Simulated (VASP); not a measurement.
# NaCl (Fm-3m) in VASP: notebook

The runs below take NaCl through single point, relaxation of cell and atoms, with PBE.

Everything below comes from runs of VASP 6.6.1. Logs are shortened: lines on timing, memory, paths and dates and some standing lists are left out, and cuts for length are marked.

## Step 1: The cell of the first run

Symmetry: Fm-3m, No. 225, cubic system. Conventional cell: a = 5.702 Å, b = 5.702 Å, c = 5.702 Å, α = 90.00°, β = 90.00°, γ = 90.00°. Within 3.8 Å of Na (site symmetry m-3m) lie 6 Cl at 2.85 Å. Cl (site symmetry m-3m) has 6 Na at 2.85 Å within 3.8 Å.

## Step 2: Single point, PBE

INCAR reads:

```
PREC     = Accurate       # precision mode
ENCUT    = 520            # plane-wave cutoff, eV
EDIFF    = 1E-6           # SCF threshold, eV
ISMEAR   = 0              # smearing method
SIGMA    = 0.02           # smearing width, eV
LREAL    = F              # projectors in reciprocal space
LASPH    = T              # aspherical terms in the spheres
NELM     = 100            # most SCF steps
ALGO     = Normal         # electronic algorithm
ISIF     = 2              # what is computed and relaxed
LWAVE    = F              # write WAVECAR
LCHARG   = T              # write CHGCAR
GGA      = PE             # functional
LELF     = T              # ELF
LVHAR    = T            
NBANDS   = 14             # bands
```

KPOINTS reads:

```
Automatic mesh
0
Gamma
  6 6 6
```

POSCAR reads:

```
NaCl
1.0
    0.0000000000      2.8510411857      2.8510411857
    2.8510411857      0.0000000000      2.8510411857
    2.8510411857      2.8510411857      0.0000000000
Na Cl
1 1
Direct
    0.0000000000      0.0000000000      0.0000000000
    0.5000000000      0.5000000000      0.5000000000
```

Potentials or basis: VASP PAW PBE potentials, release 64 (Na_pv, Cl).

The run is started by

```bash
cat potpaw_PBE.64/Na_pv/POTCAR potpaw_PBE.64/Cl/POTCAR > POTCAR
mpirun -np 1 vasp_std > vasp.out
```

OUTCAR:

```text
PREC = Accurate
   ENCUT = 520
   EDIFF = 1E-6
   ISMEAR = 0
   LREAL = F
   LASPH = T
   NELM = 100
   ISIF = 2
   GGA = PE

 ion  position               nearest neighbor table
   1  0.000  0.000  0.000-
   2  0.500  0.500  0.500-

  LATTYP: Found a face centered cubic cell.
 ALAT       =     5.7020823714

  Lattice vectors:

 A1 = (   0.0000000000,   2.8510411857,   2.8510411857)
 A2 = (   2.8510411857,   0.0000000000,   2.8510411857)
 A3 = (   2.8510411857,   2.8510411857,   0.0000000000)

Analysis of symmetry for initial positions (statically):
=====================================================================
 Subroutine PRICEL returns:
 Original cell was already a primitive cell.

 Routine SETGRP: Setting up the symmetry group for a
 face centered cubic supercell.

 Subroutine GETGRP returns: Found 48 space group operations
 (whereof 48 operations were pure point group operations)
 out of a pool of 48 trial point group operations.

The static configuration has the point symmetry O_h .

Analysis of symmetry for dynamics (positions and initial velocities):
=====================================================================
 Subroutine PRICEL returns:
 Original cell was already a primitive cell.

 Routine SETGRP: Setting up the symmetry group for a
 face centered cubic supercell.

 Subroutine GETGRP returns: Found 48 space group operations
 (whereof 48 operations were pure point group operations)
 out of a pool of 48 trial point group operations.

The dynamic configuration has the point symmetry O_h .

 Subroutine INISYM returns: Found 48 space group operations
 (whereof 48 operations are pure point group operations),
 and found     1 'primitive' translations

----------------------------------------------------------------------------------------

                                     Primitive cell

  volume of cell :      46.3490

  direct lattice vectors                    reciprocal lattice vectors
     0.000000000  2.851041186  2.851041186    -0.175374527  0.175374527  0.175374527
     2.851041186  0.000000000  2.851041186     0.175374527 -0.175374527  0.175374527
     2.851041186  2.851041186  0.000000000     0.175374527  0.175374527 -0.175374527

  length of vectors
     4.031981112  4.031981112  4.031981112     0.303757591  0.303757591  0.303757591

[... 78 lines left out ...]
   ISYM   =      2    0-nonsym 1-usesym 2-fastsym
   POTIM  = 0.5000    time-step for ionic-motion
   TEBEG  =    0.0;   TEEND  =   0.0 temperature during run
   PSTRESS=    0.0 pullay stress
   NELECT =      14.0000    total number of electrons
   NUPDOWN=      -1.0000    fix difference up-down
   EMIN   =  10.00;   EMAX   =-10.00  energy-range for DOS
   EFERMI =   0.00;   METHOD = LEGACY
   ISMEAR =     0;   SIGMA  =   0.02  broadening in eV -4-tet -1-fermi 0-gaus
   EFERMI_NEDOS =   21; number of points for ismear=-14 and -15
   IALGO  =     38    algorithm
   IMIX   =      4    mixing-type and parameters
     AMIX     =   0.40;   BMIX     =  1.00
     AMIX_MAG =   1.60;   BMIX_MAG =  1.00
  volume/ion in A,a.u.               =      23.17       156.39
  Fermi-wavevector in a.u.,A,eV,Ry     =   1.098426  2.075724 16.415960  1.206539
  Thomas-Fermi vector in A             =   2.234803
   LORBIT       =      0    0 simple, 1 ext, 2 COOP (PROOUT), +10 PAW based schemes
   GGA     = PE    functional components
   LHFCALC =     F    Hartree Fock is set to
   AEXX    =    0.0000 exact exchange contribution
   IVDW    =     0    specifies the selected vdW correction
   LEPSILON=     F    determine dielectric tensor
   LRPA    =     F    only Hartree local field effects (RPA)
 non-spin polarized calculation
 Gauss-broadening in eV      SIGMA  =   0.02
  energy-cutoff  :      520.00
  volume of cell :       46.35
 maximum number of plane-waves:      1272
 NGX is ok and might be reduce to    30
   NGX = 15   NGY = 15   NGZ = 15

 number of electron      13.9999992 magnetization

 Free energy of the ion-electron system (eV)
  ---------------------------------------------------
  ext. energy  EPLUGINS =         0.00000000
  ---------------------------------------------------
  free energy    TOTEN  =        -6.77785323 eV

  energy without entropy =       -6.77785323  energy(sigma->0) =       -6.77785323

 E-fermi :  -0.7735     XC(G=0):  -8.0269

 val. band max:       -0.9169538618   @ k =   0.0000   0.0000   0.0000
 cond. band min:       4.0660779153   @ k =   0.0000   0.0000   0.0000
 fundamental gap:      4.9830317772
 Fermi energy:        -0.7735175080

 k-point     1 :       0.0000    0.0000    0.0000
  band No.  band energies     occupation
      1     -21.8013      2.00000
      2     -21.8013      2.00000
      3     -21.8013      2.00000
      4     -13.5041      2.00000
      5      -0.9170      2.00000
      6      -0.9170      2.00000
      7      -0.9170      2.00000
      8       4.0661      0.00000
      9      10.1676      0.00000
     10      10.1676      0.00000
     11      10.1676      0.00000
     12      12.2862      0.00000
     13      12.2862      0.00000
     14      13.8376      0.00000
[... 241 lines left out ...]
      1     -21.8160      2.00000
      2     -21.8109      2.00000
      3     -21.8096      2.00000
      4     -13.1427      2.00000
      5      -2.2743      2.00000
      6      -1.7764      2.00000
      7      -1.5920      2.00000
      8       7.3447      0.00000
      9       7.9503      0.00000
     10       9.4364      0.00000
     11      10.9681      0.00000
     12      14.0040      0.00000
     13      15.0806      0.00000
     14      15.2174      0.00000

------------------------ aborting loop because EDIFF is reached ----------------------------------------

  FORCE on cell =-STRESS in cart. coord.  units (eV):
  Direction    XX          YY          ZZ          XY          YZ          ZX
  --------------------------------------------------------------------------------------
  -------------------------------------------------------------------------------------
  Total       -0.0294239     -0.0294239     -0.0294239      0.0000000      0.0000000     -0.0000000
  in kB       -1.0171142     -1.0171142     -1.0171142      0.0000000      0.0000000     -0.0000000
  external PRESSURE =      -1.0171142 kB  Pullay stress =       0.0000000 kB

 VOLUME and BASIS-vectors are now :
 -----------------------------------------------------------------------------
  energy-cutoff  :      520.00
  volume of cell :       46.35
      direct lattice vectors                 reciprocal lattice vectors
     0.000000000  2.851041186  2.851041186    -0.175374527  0.175374527  0.175374527
     2.851041186  0.000000000  2.851041186     0.175374527 -0.175374527  0.175374527
     2.851041186  2.851041186  0.000000000     0.175374527  0.175374527 -0.175374527

 POSITION                                       TOTAL-FORCE (eV/Angst)
 -----------------------------------------------------------------------------------
      0.00000      0.00000      0.00000        -0.000000     -0.000000      0.000000
      2.85104      2.85104      2.85104         0.000000      0.000000      0.000000
 -----------------------------------------------------------------------------------
    total drift:                                0.000000      0.000000      0.000000

  FREE ENERGIE OF THE ION-ELECTRON SYSTEM (eV)
  ---------------------------------------------------
  free  energy   TOTEN  =        -6.7778532311 eV

  energy  without entropy=       -6.7778532311  energy(sigma->0) =       -6.77785323
```

OSZICAR:

```text
N       E                     dE             d eps       ncg     rms          rms(c)
DAV:   1     0.102283975836E+03    0.10228E+03   -0.70796E+03   448   0.102E+03
DAV:   2     0.167606571857E+01   -0.10061E+03   -0.91629E+02   484   0.275E+02
DAV:   3    -0.684961071649E+01   -0.85257E+01   -0.84728E+01   568   0.741E+01
DAV:   4    -0.698004982091E+01   -0.13044E+00   -0.13035E+00   546   0.984E+00
DAV:   5    -0.698271053681E+01   -0.26607E-02   -0.26603E-02   558   0.143E+00    0.214E+00
DAV:   6    -0.678360489132E+01    0.19911E+00   -0.33906E-01   568   0.328E+00    0.159E+00
DAV:   7    -0.677188450805E+01    0.11720E-01   -0.82260E-02   606   0.161E+00    0.109E+00
DAV:   8    -0.677783382739E+01   -0.59493E-02   -0.10479E-02   532   0.859E-01    0.295E-01
DAV:   9    -0.677772727949E+01    0.10655E-03   -0.21370E-04   562   0.111E-01    0.170E-01
DAV:  10    -0.677786707198E+01   -0.13979E-03   -0.38453E-04   526   0.142E-01    0.776E-02
DAV:  11    -0.677785346122E+01    0.13611E-04   -0.22643E-05   568   0.409E-02    0.196E-02
DAV:  12    -0.677785323113E+01    0.23010E-06   -0.30738E-06   550   0.148E-02
   1 F= -.67778532E+01 E0= -.67778532E+01  d E =-.719432E-26
```

Run time: 6.5 s. Hardware: 1 thread of Intel Xeon Platinum 8488C (Sapphire Rapids), shared host; peak memory 0.16 GiB.

Results:

| Item | Value |
| --- | --- |
| Free energy | -6.7779 eV |
| Pressure | -0.1 GPa |
| Band gap on the k mesh | 4.98 eV |

Levels at points of the mesh, in eV from the valence-band top:
```tsv
k point	band 3	band 4	band 5	band 6	band 7	band 8	band 9	band 10	band 11	band 12
(0.00, 0.00, 0.00)	-20.88	-12.59	0.00	0.00	0.00	4.98	11.08	11.08	11.08	13.20
(0.50, 0.00, 0.00)	-20.89	-12.28	-1.83	-0.25	-0.25	7.21	10.36	10.89	10.89	14.77
(0.50, 0.50, 0.00)	-20.89	-12.24	-1.57	-0.56	-0.56	7.44	8.10	11.09	14.48	14.48
```

## Step 3: Relaxation of cell and atoms, PBE

This run uses another cell than the first one, of 40.99 Å³/atom.

INCAR reads:

```
SYSTEM = NaCl
PREC = Accurate ; ENCUT = 600
EDIFF = 1E-6 ; ISMEAR = 0
SIGMA = 0.02 ; LREAL = .FALSE.
LASPH = .TRUE. ; NELM = 60
ALGO = Normal ; ISIF = 3
LWAVE = .FALSE. ; LCHARG = .FALSE.
GGA = PE ; IBRION = 2
NSW = 80 ; EDIFFG = -0.01
```

KPOINTS reads:

```
regular mesh
0
G
  6 6 6
  0 0 0
```

POSCAR reads:

```
NaCl
1.0
    0.0000000000      3.4478667722      3.4478667722
    3.4478667722      0.0000000000      3.4478667722
    3.4478667722      3.4478667722      0.0000000000
Na Cl
1 1
Direct
    0.0000000000      0.0000000000      0.0000000000
    0.5000000000      0.5000000000      0.5000000000
```

Potentials or basis: VASP PAW PBE potentials, release 64 (Na_pv, Cl).

The run is started by

```bash
cat potpaw_PBE.64/Na_pv/POTCAR potpaw_PBE.64/Cl/POTCAR > POTCAR
mpirun -np 1 vasp_std > vasp.out
```

OUTCAR:

```text
SYSTEM = NaCl
   PREC = Accurate
   ENCUT = 600
   EDIFF = 1E-6
   ISMEAR = 0
   LREAL = .FALSE.
   LASPH = .TRUE.
   NELM = 60
   ISIF = 3
   GGA = PE
   IBRION = 2
   NSW = 80
   EDIFFG = -0.01

 ion  position               nearest neighbor table
   1  0.000  0.000  0.000-
   2  0.500  0.500  0.500-

  LATTYP: Found a face centered cubic cell.
 ALAT       =     6.8957335444

  Lattice vectors:

 A1 = (   0.0000000000,   3.4478667722,   3.4478667722)
 A2 = (   3.4478667722,   0.0000000000,   3.4478667722)
 A3 = (   3.4478667722,   3.4478667722,   0.0000000000)

Analysis of symmetry for initial positions (statically):
=====================================================================
 Subroutine PRICEL returns:
 Original cell was already a primitive cell.

 Routine SETGRP: Setting up the symmetry group for a
 face centered cubic supercell.

 Subroutine GETGRP returns: Found 48 space group operations
 (whereof 48 operations were pure point group operations)
 out of a pool of 48 trial point group operations.

The static configuration has the point symmetry O_h .

Analysis of symmetry for dynamics (positions and initial velocities):
=====================================================================
 Subroutine PRICEL returns:
 Original cell was already a primitive cell.

 Routine SETGRP: Setting up the symmetry group for a
 face centered cubic supercell.

 Subroutine GETGRP returns: Found 48 space group operations
 (whereof 48 operations were pure point group operations)
 out of a pool of 48 trial point group operations.

The dynamic configuration has the point symmetry O_h .

 Subroutine INISYM returns: Found 48 space group operations
[... 92 lines left out ...]
   IBRION =      2    ionic relax: 0-MD 1-quasi-New 2-CG
   NFREE  =      1    steps in history (QN), initial steepest desc. (CG)
   ISIF   =      3    stress and relaxation
   ISYM   =      2    0-nonsym 1-usesym 2-fastsym
   POTIM  = 0.5000    time-step for ionic-motion
   TEBEG  =    0.0;   TEEND  =   0.0 temperature during run
   PSTRESS=    0.0 pullay stress
   NELECT =      14.0000    total number of electrons
   NUPDOWN=      -1.0000    fix difference up-down
   EMIN   =  10.00;   EMAX   =-10.00  energy-range for DOS
   EFERMI =   0.00;   METHOD = LEGACY
   ISMEAR =     0;   SIGMA  =   0.02  broadening in eV -4-tet -1-fermi 0-gaus
   EFERMI_NEDOS =   21; number of points for ismear=-14 and -15
   IALGO  =     38    algorithm
   IMIX   =      4    mixing-type and parameters
     AMIX     =   0.40;   BMIX     =  1.00
     AMIX_MAG =   1.60;   BMIX_MAG =  1.00
  volume/ion in A,a.u.               =      40.99       276.60
  Fermi-wavevector in a.u.,A,eV,Ry     =   0.908288  1.716416 11.224637  0.824988
  Thomas-Fermi vector in A             =   2.032197
   LORBIT       =      0    0 simple, 1 ext, 2 COOP (PROOUT), +10 PAW based schemes
   GGA     = PE    functional components
   LHFCALC =     F    Hartree Fock is set to
   AEXX    =    0.0000 exact exchange contribution
   IVDW    =     0    specifies the selected vdW correction
   LEPSILON=     F    determine dielectric tensor
   LRPA    =     F    only Hartree local field effects (RPA)
 conjugate gradient relaxation of ions
 non-spin polarized calculation
 Gauss-broadening in eV      SIGMA  =   0.02
  energy-cutoff  :      600.00
  volume of cell :       81.97
 maximum number of plane-waves:      2764
   NGX = 19   NGY = 19   NGZ = 19

--------------------------------------- Ionic step        1  -------------------------------------------

 number of electron      13.9999998 magnetization

 Free energy of the ion-electron system (eV)
  ---------------------------------------------------
  ext. energy  EPLUGINS =         0.00000000
  ---------------------------------------------------
  free energy    TOTEN  =        -6.07922252 eV

  energy without entropy =       -6.07922252  energy(sigma->0) =       -6.07922252

------------------------ aborting loop because EDIFF is reached ----------------------------------------

  FORCE on cell =-STRESS in cart. coord.  units (eV):
  Direction    XX          YY          ZZ          XY          YZ          ZX
  --------------------------------------------------------------------------------------
  -------------------------------------------------------------------------------------
  Total       -1.9031240     -1.9031240     -1.9031240      0.0000000      0.0000000     -0.0000000
  in kB      -37.1960005    -37.1960005    -37.1960005      0.0000000      0.0000000     -0.0000000
  external PRESSURE =     -37.1960005 kB  Pullay stress =       0.0000000 kB
[... 203 lines left out ...]
--------------------------------------- Ionic step        7  -------------------------------------------

 number of electron      14.0000000 magnetization

 Free energy of the ion-electron system (eV)
  ---------------------------------------------------
  ext. energy  EPLUGINS =         0.00000000
  ---------------------------------------------------
  free energy    TOTEN  =        -6.78014131 eV

  energy without entropy =       -6.78014131  energy(sigma->0) =       -6.78014131

 E-fermi :  -0.8047     XC(G=0):  -8.0444

 val. band max:       -0.8938880069   @ k =   0.0000   0.0000   0.0000
 cond. band min:       4.1048636349   @ k =   0.0000   0.0000   0.0000
 fundamental gap:      4.9987516419
 Fermi energy:        -0.8046559632

 k-point     1 :       0.0000    0.0000    0.0000
  band No.  band energies     occupation
      1     -21.7699      2.00000
      2     -21.7699      2.00000
      3     -21.7699      2.00000
      4     -13.4898      2.00000
      5      -0.8939      2.00000
      6      -0.8939      2.00000
      7      -0.8939      2.00000
      8       4.1049      0.00000
      9      10.1951      0.00000
     10      10.1951      0.00000
     11      10.1951      0.00000
[... 237 lines left out ...]
  FREE ENERGIE OF THE ION-ELECTRON SYSTEM (eV)
  ---------------------------------------------------
  free  energy   TOTEN  =        -6.7801413058 eV

  energy  without entropy=       -6.7801413058  energy(sigma->0) =       -6.78014131

 reached required accuracy - stopping structural energy minimisation
```

CONTCAR:

```text
NaCl
   1.00000000000000
     0.0000000000000000    2.8470710782438129    2.8470710782438129
     2.8470710782438129    0.0000000000000000    2.8470710782438129
     2.8470710782438129    2.8470710782438129   -0.0000000000000000
  Na              Cl
     1     1
Direct
     0.0000000000000000    0.0000000000000000    1.0000000000000000
     0.5000000000000000    0.5000000000000000    0.5000000000000000

  0.00000000E+00  0.00000000E+00  0.00000000E+00
  0.00000000E+00  0.00000000E+00  0.00000000E+00
```

Wall time 44 s (1 thread of Intel Xeon Platinum 8488C (Sapphire Rapids), shared host); peak memory 0.24 GiB.

Results:

```yaml
Free_energy: -6.7801 eV
Relaxed_volume: 23.08 Å³/atom
Relaxed_cell: a = 4.026 Å, b = 4.026 Å, c = 4.026 Å, α = 60.00°, β = 60.00°, γ = 60.00°
Space_group_after_relaxing_to_0.1_Å: Fm-3m (No. 225)
Energy_gained_by_relaxing: 350.5 meV/atom
Ionic_steps: 7
Pressure_after_relaxing: 0.0 GPa
Band_gap_on_the_k_mesh: 5.00 eV
```

Step by step:
```
step  energy change (eV)  largest force (eV/Å)  pressure (GPa)  volume (Å³)
   1              0.0000                0.0000           -3.72        81.97
   2             -0.2557                0.0000           -3.83        71.20
   3             -0.6964                0.0000            0.93        44.60
   4             -0.6978                0.0000           -0.57        47.66
   5             -0.7008                0.0000           -0.10        46.44
   6             -0.7007                0.0000            0.19        45.86
   7             -0.7009                0.0000           -0.01        46.16
```

Final structure:
```
Na Cl
1.0
     0.00000    2.84707    2.84707
     2.84707    0.00000    2.84707
     2.84707    2.84707    0.00000
Na Cl
1 1
Cartesian
  2.8471 2.8471 0.0000
  2.8471 2.8471 2.8471
```

Caveat: the volume moved by over 15 % at a fixed basis, so the end points are rough.
